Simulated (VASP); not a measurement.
# ZrC (P6_3/mmc) in VASP: a series of runs, part 2 of 2

VASP 6.6.1. The steps go on from the part before.

### Step 3. Relaxation of cell and atoms, PBE

This run uses another cell than the first one, of 12.03 Å³/atom.

File INCAR:

```
SYSTEM = ZrC
ALGO = Normal
EDIFF = 1E-7
EDIFFG = -0.08
ENCUT = 600
GGA = PE
GGA_COMPAT = .False.
IBRION = 2
ISIF = 3
ISMEAR = 0
LASPH = .True.
LCHARG = .False.
LREAL = .False.
LWAVE = .False.
NELM = 120
NELMIN = 4
NSW = 36
PREC = Accurate
SIGMA = 0.2
```

File KPOINTS:

```
k-points
0
Gamma
  6 6 4
  0 0 0
```

File POSCAR:

```
ZrC
1.0
    3.4747304800      0.0000000000      0.0000000000
   -1.7373652400      3.0092048700      0.0000000000
    0.0000000000      0.0000000000      4.6031097300
Zr C
2 2
Direct
    0.3333333300      0.6666666700      0.2500000000
    0.6666666700      0.3333333300      0.7500000000
    0.0000000000      0.0000000000      0.0000000000
    0.0000000000      0.0000000000      0.5000000000
```

Potentials or basis: VASP PAW PBE potentials, release 64 (Zr_sv, C).

Run with:

```
> cat potpaw_PBE.64/Zr_sv/POTCAR potpaw_PBE.64/C/POTCAR > POTCAR
> mpirun -np 1 vasp_std > vasp.out
```

OUTCAR:

```text
SYSTEM = ZrC
   EDIFF = 1E-7
   EDIFFG = -0.08
   ENCUT = 600
   GGA = PE
   IBRION = 2
   ISIF = 3
   ISMEAR = 0
   LASPH = .True.
   LREAL = .False.
   NELM = 120
   NELMIN = 4
   NSW = 36
   PREC = Accurate

 ion  position               nearest neighbor table
   1  0.333  0.667  0.250-   3 2.31   4 2.31   3 2.31   4 2.31   3 2.31   4 2.31   2 3.05   2 3.05
                             2 3.05   2 3.05   2 3.05   2 3.05
   2  0.667  0.333  0.750-   3 2.31   4 2.31   3 2.31   4 2.31   3 2.31   4 2.31   1 3.05   1 3.05
                             1 3.05   1 3.05   1 3.05   1 3.05
   3  0.000  0.000  0.000-   1 2.31   2 2.31   2 2.31   1 2.31   2 2.31   1 2.31
   4  0.000  0.000  0.500-   1 2.31   2 2.31   2 2.31   1 2.31   2 2.31   1 2.31

  LATTYP: Found a hexagonal cell.
 ALAT       =     3.4747304800
 C/A-ratio  =     1.3247386399

  Lattice vectors:

 A1 = (   3.4747304800,   0.0000000000,   0.0000000000)
 A2 = (  -1.7373652400,   3.0092048700,   0.0000000000)
 A3 = (   0.0000000000,   0.0000000000,   4.6031097300)

Analysis of symmetry for initial positions (statically):
=====================================================================
 Subroutine PRICEL returns:
 Original cell was already a primitive cell.

 Routine SETGRP: Setting up the symmetry group for a
 hexagonal supercell.

 Subroutine GETGRP returns: Found 24 space group operations
 (whereof 12 operations were pure point group operations)
 out of a pool of 24 trial point group operations.

The static configuration has the point symmetry D_3d.
 The point group associated with its full space group is D_6h.

Analysis of symmetry for dynamics (positions and initial velocities):
=====================================================================
 Subroutine PRICEL returns:
 Original cell was already a primitive cell.

 Routine SETGRP: Setting up the symmetry group for a
 hexagonal supercell.

 Subroutine GETGRP returns: Found 24 space group operations
 (whereof 12 operations were pure point group operations)
 out of a pool of 24 trial point group operations.

The dynamic configuration has the point symmetry D_3d.
 The point group associated with its full space group is D_6h.

 Subroutine INISYM returns: Found 24 space group operations
 (whereof 12 operations are pure point group operations),
 and found     1 'primitive' translations

----------------------------------------------------------------------------------------

                                     Primitive cell

  volume of cell :      48.1309

  direct lattice vectors                    reciprocal lattice vectors
     3.474730480  0.000000000  0.000000000     0.287792105  0.166156849  0.000000000
    -1.737365240  3.009204870  0.000000000     0.000000000  0.332313699  0.000000000
     0.000000000  0.000000000  4.603109730     0.000000000  0.000000000  0.217244441

  length of vectors
     3.474730480  3.474730483  4.603109730     0.332313699  0.332313699  0.217244441

  position of ions in fractional coordinates (direct lattice)
     0.333333330  0.666666670  0.250000000
     0.666666670  0.333333330  0.750000000
     0.000000000  0.000000000  0.000000000
     0.000000000  0.000000000  0.500000000

  ion indices of the primitive-cell ions
   primitive index   ion index
                 1           1
                 2           2
                 3           3
                 4           4

----------------------------------------------------------------------------------------

 KPOINTS: k-points

Automatic generation of k-mesh.
 Grid dimensions read from file:
 generate k-points for:    6    6    4

 Generating k-lattice:

  Cartesian coordinates                     Fractional coordinates (reciprocal lattice)
     0.047965351  0.027692808  0.000000000     0.166666667 -0.000000000  0.000000000
     0.000000000  0.055385616  0.000000000     0.000000000  0.166666667  0.000000000
     0.000000000  0.000000000  0.054311110     0.000000000  0.000000000  0.250000000

  Length of vectors
     0.055385616  0.055385616  0.054311110

  Shift w.r.t. Gamma in fractional coordinates (k-lattice)
     0.000000000  0.000000000  0.000000000

 Subroutine IBZKPT returns following result:
 ===========================================

 Found     21 irreducible k-points:

 Following reciprocal coordinates:
            Coordinates               Weight
  0.000000  0.000000  0.000000      1.000000
  0.166667  0.000000  0.000000      6.000000
  0.333333  0.000000  0.000000      6.000000
  0.500000  0.000000  0.000000      3.000000
  0.166667  0.166667  0.000000      6.000000
  0.333333  0.166667  0.000000     12.000000
[... 13 lines left out ...]
  0.333333  0.166667  0.500000     12.000000
  0.333333  0.333333  0.500000      2.000000
   k-points           NKPTS =     21   k-points in BZ     NKDIM =     21   number of bands    NBANDS=     20
   number of dos      NEDOS =    301   number of ions     NIONS =      4
   total plane-waves  NPLWV =  31360
   dimension x,y,z NGX =    28 NGY =   28 NGZ =   40
   dimension x,y,z NGXF=    56 NGYF=   56 NGZF=   80
   ions per type =               2   2
   NGX,Y,Z   is equivalent  to a cutoff of  13.40, 13.40, 14.45 a.u.
   NGXF,Y,Z  is equivalent  to a cutoff of  26.79, 26.79, 28.89 a.u.
 SYSTEM =  ZrC
   PREC   = accura    normal or accurate (medium, high low for compatibility)
   ISTART =      0    job   : 0-new  1-cont  2-samecut
   ICHARG =      2    charge: 1-file 2-atom 10-const
   ISPIN  =      1    spin polarized calculation?
   LNONCOLLINEAR =      F non collinear calculations
   LSORBIT =      F    spin-orbit coupling
   LASPH  =      T    aspherical Exc in radial PAW
   ENCUT  =  600.0 eV  44.10 Ry    6.64 a.u.   6.94  6.94  9.19*2*pi/ulx,y,z
   NELM   =    120;   NELMIN=  4; NELMDL= -5     # of ELM steps
   EDIFF  = 0.1E-06   stopping-criterion for ELM
   LREAL  =      F    real-space projection
   EDIFFG = -.8E-01   stopping-criterion for IOM
   NSW    =     36    number of steps for IOM
   IBRION =      2    ionic relax: 0-MD 1-quasi-New 2-CG
   NFREE  =      1    steps in history (QN), initial steepest desc. (CG)
   ISIF   =      3    stress and relaxation
   ISYM   =      2    0-nonsym 1-usesym 2-fastsym
   POTIM  = 0.5000    time-step for ionic-motion
   TEBEG  =    0.0;   TEEND  =   0.0 temperature during run
   PSTRESS=    0.0 pullay stress
   NELECT =      32.0000    total number of electrons
   NUPDOWN=      -1.0000    fix difference up-down
   EMIN   =  10.00;   EMAX   =-10.00  energy-range for DOS
   EFERMI =   0.00;   METHOD = LEGACY
   ISMEAR =     0;   SIGMA  =   0.20  broadening in eV -4-tet -1-fermi 0-gaus
   EFERMI_NEDOS =   21; number of points for ismear=-14 and -15
   IALGO  =     38    algorithm
   IMIX   =      4    mixing-type and parameters
     AMIX     =   0.40;   BMIX     =  1.00
     AMIX_MAG =   1.60;   BMIX_MAG =  1.00
  volume/ion in A,a.u.               =      12.03        81.20
  Fermi-wavevector in a.u.,A,eV,Ry     =   1.428839  2.700115 27.777410  2.041582
  Thomas-Fermi vector in A             =   2.548858
   LORBIT       =      0    0 simple, 1 ext, 2 COOP (PROOUT), +10 PAW based schemes
   GGA     = PE    functional components
   LHFCALC =     F    Hartree Fock is set to
   AEXX    =    0.0000 exact exchange contribution
   IVDW    =     0    specifies the selected vdW correction
   LEPSILON=     F    determine dielectric tensor
   LRPA    =     F    only Hartree local field effects (RPA)
 conjugate gradient relaxation of ions
 non-spin polarized calculation
 Gauss-broadening in eV      SIGMA  =   0.20
  energy-cutoff  :      600.00
  volume of cell :       48.13
 maximum number of plane-waves:      1623
 NGX is ok and might be reduce to    28

--------------------------------------- Ionic step        1  -------------------------------------------

 number of electron      32.0000000 magnetization

 Free energy of the ion-electron system (eV)
  ---------------------------------------------------
  ext. energy  EPLUGINS =         0.00000000
  ---------------------------------------------------
  free energy    TOTEN  =       -37.50737401 eV

  energy without entropy =      -37.49520403  energy(sigma->0) =      -37.50128902

 E-fermi :  11.3315     XC(G=0): -12.5275

 val. band max:       10.8797422519   @ k =   0.3333   0.3333   0.0000
 cond. band min:      11.3863207077   @ k =   0.3333   0.3333   0.2500
 fundamental gap:      0.5065784559
 Fermi energy:        11.3314562295

 k-point     1 :       0.0000    0.0000    0.0000
  band No.  band energies     occupation
      1     -37.2296      2.00000
      2     -36.9580      2.00000
      3     -16.0421      2.00000
      4     -15.2126      2.00000
      5     -15.2126      2.00000
      6     -14.9389      2.00000
[... 12 lines left out ...]
     19      12.1642      0.00000
[... 760 lines left out ...]
  energy  without entropy=      -38.2449420748  energy(sigma->0) =      -38.25365713

--------------------------------------- Ionic step        9  -------------------------------------------

 number of electron      32.0000000 magnetization

 Free energy of the ion-electron system (eV)
  ---------------------------------------------------
  ext. energy  EPLUGINS =         0.00000000
  ---------------------------------------------------
  free energy    TOTEN  =       -38.26400066 eV

  energy without entropy =      -38.24677347  energy(sigma->0) =      -38.25538706

 E-fermi :   9.6148     XC(G=0): -12.1070

 val. band max:        9.5366298934   @ k =   0.1667   0.1667   0.2500
 cond. band min:       9.6903719356   @ k =   0.1667   0.0000   0.0000
 fundamental gap:      0.1537420422
 Fermi energy:         9.6148195552

 k-point     1 :       0.0000    0.0000    0.0000
  band No.  band energies     occupation
      1     -38.4874      2.00000
      2     -38.3766      2.00000
      3     -17.0396      2.00000
      4     -16.3246      2.00000
      5     -16.3246      2.00000
      6     -16.2331      2.00000
[... 12 lines left out ...]
     19      11.5981      0.00000
[... 490 lines left out ...]
  FREE ENERGIE OF THE ION-ELECTRON SYSTEM (eV)
  ---------------------------------------------------
  free  energy   TOTEN  =       -38.2640006557 eV

  energy  without entropy=      -38.2467734706  energy(sigma->0) =      -38.25538706

 reached required accuracy - stopping structural energy minimisation
```

OSZICAR:

```text
N       E                     dE             d eps       ncg     rms          rms(c)
DAV:   1     0.298144991394E+03    0.29814E+03   -0.19111E+04   840   0.182E+03
DAV:   2    -0.161427237102E+02   -0.31429E+03   -0.30127E+03   960   0.459E+02
DAV:   3    -0.417130202806E+02   -0.25570E+02   -0.24930E+02  1460   0.108E+02
DAV:   4    -0.429189312524E+02   -0.12059E+01   -0.12042E+01  1076   0.211E+01
[... 101 lines left out ...]
DAV:   5    -0.382639958256E+02   -0.86930E-04   -0.30229E-04  1360   0.991E-02    0.327E-02
DAV:   6    -0.382640023771E+02   -0.65515E-05   -0.21071E-05  1284   0.307E-02    0.116E-02
DAV:   7    -0.382640014724E+02    0.90475E-06   -0.22404E-06  1064   0.120E-02    0.280E-03
DAV:   8    -0.382640006101E+02    0.86226E-06   -0.34788E-07   764   0.512E-03    0.882E-04
DAV:   9    -0.382640006557E+02   -0.45597E-07   -0.33918E-08   460   0.185E-03
   9 F= -.38264001E+02 E0= -.38255387E+02  d E =-.843230E-03
```

CONTCAR:

```text
ZrC
   1.00000000000000
     3.3626817558762383    0.0000000000000000    0.0000000000000000
    -1.6813408779381191    2.9121678281367780   -0.0000000000000000
    -0.0000000000000000   -0.0000000000000000    5.3312726324354571
  Zr              C
     2     2
Direct
     0.3333333300000021    0.6666666699999979    0.2500000000000000
     0.6666666699999979    0.3333333300000021    0.7500000000000000
     0.0000000000000000    0.0000000000000000    0.0000000000000000
     0.0000000000000000    0.0000000000000000    0.5000000000000000

  0.00000000E+00  0.00000000E+00  0.00000000E+00
  0.00000000E+00  0.00000000E+00  0.00000000E+00
  0.00000000E+00  0.00000000E+00  0.00000000E+00
  0.00000000E+00  0.00000000E+00  0.00000000E+00
```

Run time: 5.2 min. Hardware: 1 thread of Intel Xeon 8481C, shared host; peak memory 0.19 GiB.

What came out:

```
Free energy                           : -38.2640 eV
Relaxed volume                        : 13.05 Å³/atom
Relaxed cell                          : a = 3.363 Å, b = 3.363 Å, c = 5.331 Å, α = 90.00°, β = 90.00°, γ = 120.00°
Space group after relaxing (to 0.1 Å) : P6_3/mmc (No. 194)
Energy gained by relaxing             : 189.2 meV/atom
Ionic steps                           : 9
Pressure after relaxing               : 0.0 GPa
Band gap on the k mesh                : zero (bands 16 and 17 overlap by 1.20 eV)
```

The path:
| step | energy change (eV) | largest force (eV/Å) | pressure (GPa) | volume (Å³) |
| --- | --- | --- | --- | --- |
| 1 | 0.0000 | 0.0000 | 18.63 | 48.13 |
| 2 | -0.1874 | 0.0000 | -19.88 | 58.38 |
| 3 | -0.4373 | 0.0000 | -6.62 | 53.66 |
| 4 | -0.7398 | 0.0000 | -2.28 | 52.74 |
| 5 | -0.7525 | 0.0000 | -0.47 | 52.32 |
| 6 | -0.7556 | 0.0000 | -1.13 | 52.48 |
| 7 | -0.7558 | 0.0000 | -1.01 | 52.45 |
| 8 | -0.7550 | 0.0000 | 1.40 | 51.87 |
| 9 | -0.7566 | 0.0000 | -0.01 | 52.21 |

Final structure:
```xyz
4
Lattice="3.3627 0.0000 0.0000 -1.6813 2.9122 0.0000 0.0000 0.0000 5.3313" Properties=species:S:1:pos:R:3 pbc="T T T"
Zr    0.0000    1.9414    1.3328
Zr    1.6813    0.9707    3.9985
C     0.0000    0.0000    0.0000
C     0.0000    0.0000    2.6656
```

Levels at points of the mesh, in eV from the Fermi level:
| k point | band 14 | band 15 | band 16 | band 17 | band 18 | band 19 |
| --- | --- | --- | --- | --- | --- | --- |
| (0.00, 0.00, 0.00) | -0.83 | -0.83 | 1.12 | 1.49 | 1.49 | 1.98 |
| (0.50, 0.00, 0.00) | -2.70 | -1.24 | -0.47 | 1.59 | 4.38 | 4.52 |
| (0.00, 0.00, 0.50) | -2.12 | -2.12 | -2.12 | 3.62 | 3.62 | 3.62 |
| (0.50, 0.00, 0.50) | -2.56 | -1.84 | -1.84 | 1.69 | 1.69 | 4.38 |

Caveat: a cell axis changed by over 15 % at a fixed basis, so the end point is rough.

### Step 4. Single point, PBE

File INCAR:

```
SYSTEM = ZrC
  ALGO = Normal
  EDIFF = 1E-6
  ENCUT = 600
  GGA = PE
  GGA_COMPAT = .False.
  ISIF = 2
  ISMEAR = 0
  LASPH = .True.
  LCHARG = .True.
  LELF = .True.
  LREAL = .False.
  LVHAR = .True.
  LWAVE = .False.
  NBANDS = 24
  NELM = 120
  PREC = Accurate
  SIGMA = 0.1
```

KPOINTS is that of step 3.

File POSCAR:

```
ZrC
1.0
    3.3616351433      0.0000000000      0.0000000000
   -1.6808175717      2.9112614324      0.0000000000
    0.0000000000      0.0000000000      5.3294896503
Zr C
2 2
Direct
    0.3333333333      0.6666666667      0.2500000000
    0.6666666667      0.3333333333      0.7500000000
    0.0000000000      0.0000000000      0.0000000000
    0.0000000000      0.0000000000      0.5000000000
```

Run with:

```
> cat potpaw_PBE.64/Zr_sv/POTCAR potpaw_PBE.64/C/POTCAR > POTCAR
> mpirun -np 1 vasp_std > vasp.out
```

Wall time 25 s (1 thread of Intel Xeon 8481C, shared host); peak memory 0.19 GiB.

Results (log left out):

| Quantity | Value |
| --- | --- |
| Free energy | -38.2607 eV |
| Pressure | 0.2 GPa |
| Band gap on the k mesh | zero (bands 16 and 17 overlap by 1.20 eV) |

Levels at points of the mesh, in eV from the Fermi level:
| k point | band 12 | band 13 | band 14 | band 15 | band 16 | band 17 | band 18 | band 19 | band 20 | band 21 |
| --- | --- | --- | --- | --- | --- | --- | --- | --- | --- | --- |
| (0.00, 0.00, 0.00) | -2.47 | -2.47 | -0.79 | -0.79 | 1.16 | 1.53 | 1.53 | 2.02 | 2.02 | 2.48 |
| (0.50, 0.00, 0.00) | -3.14 | -2.91 | -2.66 | -1.20 | -0.43 | 1.63 | 4.42 | 4.56 | 4.57 | 4.96 |
| (0.00, 0.00, 0.50) | -2.50 | -2.09 | -2.09 | -2.09 | -2.09 | 3.66 | 3.66 | 3.66 | 3.66 | 4.19 |
| (0.50, 0.00, 0.50) | -3.30 | -2.53 | -2.53 | -1.81 | -1.81 | 1.73 | 1.73 | 4.42 | 4.42 | 5.13 |

### Step 5. The runs side by side

| task | cell | smearing | gap on the mesh (eV) | pressure (GPa) |
| --- | --- | --- | --- | --- |
| single point | a = 3.362, b = 3.362, c = 5.329 Å, angles 90.0, 90.0, 120.0°, 4 atoms | gaussian 0.2 eV | none | 0.2 |
| relaxation of cell and atoms | relaxed from a = 3.475, b = 3.475, c = 4.603 Å, angles 90.0, 90.0, 120.0°, 4 atoms | gaussian 0.2 eV | none | 0.0 |
| single point | a = 3.362, b = 3.362, c = 5.329 Å, angles 90.0, 90.0, 120.0°, 4 atoms | gaussian 0.1 eV | none | 0.2 |

Alike in all rows: level PBE; potentials or basis VASP PAW PBE potentials, release 64 (Zr_sv, C); no spin polarisation; k mesh 6 × 6 × 4; cutoff (eV) 600.

Caveats: a cell axis changed by over 15 % at a fixed basis, so the end point is rough (at least some runs).

Total energies depend on the potentials used, so only differences within one code and one set of settings carry meaning.

The gap in the log of VASP goes by the Fermi energy; the results here count the filled bands.